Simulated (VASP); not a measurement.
Here is a VASP 6.6.1 calculation.

Contents of POSCAR:

```
AlFe
1.0
    2.9299600000      0.0000000000      0.0000000000
    0.0000000000      2.9299600000      0.0000000000
    0.0000000000      0.0000000000      2.9299600000
Fe Al
1 1
Direct
    0.5000000000      0.5000000000      0.5000000000
    0.0000000000      0.0000000000      0.0000000000
```

The input INCAR.step1:

```
SYSTEM = AlFe
  PREC = Accurate
  ENCUT = 660
  ISMEAR = 0
  SIGMA = 0.162
  LREAL = .False.
  LASPH = .True.
  NELM = 120
  NBANDS = 12
  GGA = PE
  ALGO = Normal
  EDIFF = 1E-5
  LWAVE = .True.
  LCHARG = .False.
  GGA_COMPAT = .False.
```

Contents of INCAR.step2:

```
SYSTEM = AlFe
  PREC = Accurate
  ENCUT = 660
  EDIFF = 1E-6
  ISMEAR = 0
  SIGMA = 0.162
  LREAL = .False.
  LASPH = .True.
  NELM = 120
  ALGO = Normal
  ISIF = 2
  LWAVE = .False.
  LCHARG = .False.
  METAGGA = R2SCAN
  LMIXTAU = .True.
  NBANDS = 12
  ISTART = 1
  GGA_COMPAT = .False.
```

KPOINTS

```
Automatic mesh
0
Gamma
  11 11 11
  0 0 0
```

Potentials or basis: VASP PAW PBE potentials, release 64 (Fe, Al).

The run is started by

```bash
$ cat potpaw_PBE.64/Fe/POTCAR potpaw_PBE.64/Al/POTCAR > POTCAR
$ cp INCAR.step1 INCAR
$ mpirun -np 1 vasp_std > vasp.out
$ cp INCAR.step2 INCAR
$ mpirun -np 1 vasp_std > vasp.out
```

Q: Estimate the pressure.

A: -14.8 GPa.

Q: Predict the band gap on the k mesh.

A: Zero (an odd number of electrons rules out a gap without spin polarisation).

Caveat: the cell stands under tension; the PAW data sets were made with another functional, which shifts forces and pressure a little; the run has no spin polarisation. Spin polarisation is off, so any magnetic state and its effect on volume and gap are missing.

Run time: the r2SCAN single point behind this (2 atoms in its input) took 78 s of wall time on one MPI rank of Intel Xeon (Emerald Rapids). The host was shared, so the time is rough.
